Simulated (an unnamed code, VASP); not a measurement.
# One calculation of FeO, two programs

```
CELL_PARAMETERS angstrom
0.00000 2.15426 2.15426
2.15426 0.00000 2.15426
2.15426 2.15426 0.00000
ATOMIC_POSITIONS crystal
Fe 0.00000 0.00000 0.00000
O 0.50000 0.50000 0.50000
```

Alike in both runs: task single point; functional PBE; k mesh 14 × 14 × 14; occupations gaussian, width 0.05 eV; collinear spin; Hubbard terms Fe d U = 2.0 eV.

|  | VASP | unnamed code |
| --- | --- | --- |
| version | VASP 6.6.1 | unnamed code |
| potentials or method | VASP PAW PBE potentials, release 64 (Fe_sv, O), cutoff 600 eV | scalar-relativistic, plane waves, PAW |
| valence electrons in the cell | 22 | 22 |

|  | VASP | unnamed code | unnamed code less VASP |
| --- | --- | --- | --- |
| gap on the k mesh at the Fermi level (eV) | none | none | - |
| pressure (GPa) | -1.8 | 7.4 | +9.24 |
| net moment per atom (μB) | 2.00 | 2.00 | 0.000 |
| size of the moment on the site where the two differ most (μB) | 3.57 | 3.46 | -0.106 |

Site moments also hang on the region over which each program counts them. The programs project onto different local orbitals, so the same U acts differently, and such runs can settle in different states. A gap of «none» marks a metal or a gap that the smearing closes. The unnamed code's warnings: reached outside group.

How long it took:

|  | VASP | unnamed code |
| --- | --- | --- |
| wall time | not given | 57 s |
| run on | 1 core | 4 threads |
| processor | AMD EPYC 7R43 (Zen 3) | Arm Neoverse V2 |
| launch command | `mpirun -np 1 vasp_std > vasp.out` | `dft run input.yaml --threads 4 --pin off --max-ram 7168MiB --backend cpu --events-out ev --progress --plain --runs-dir out` |

Each time is that of a single run on a host shared with other jobs, which can slow it. A run may also have computed things that aren't shown. The unnamed code was a development build. These times show the scale of the cost.
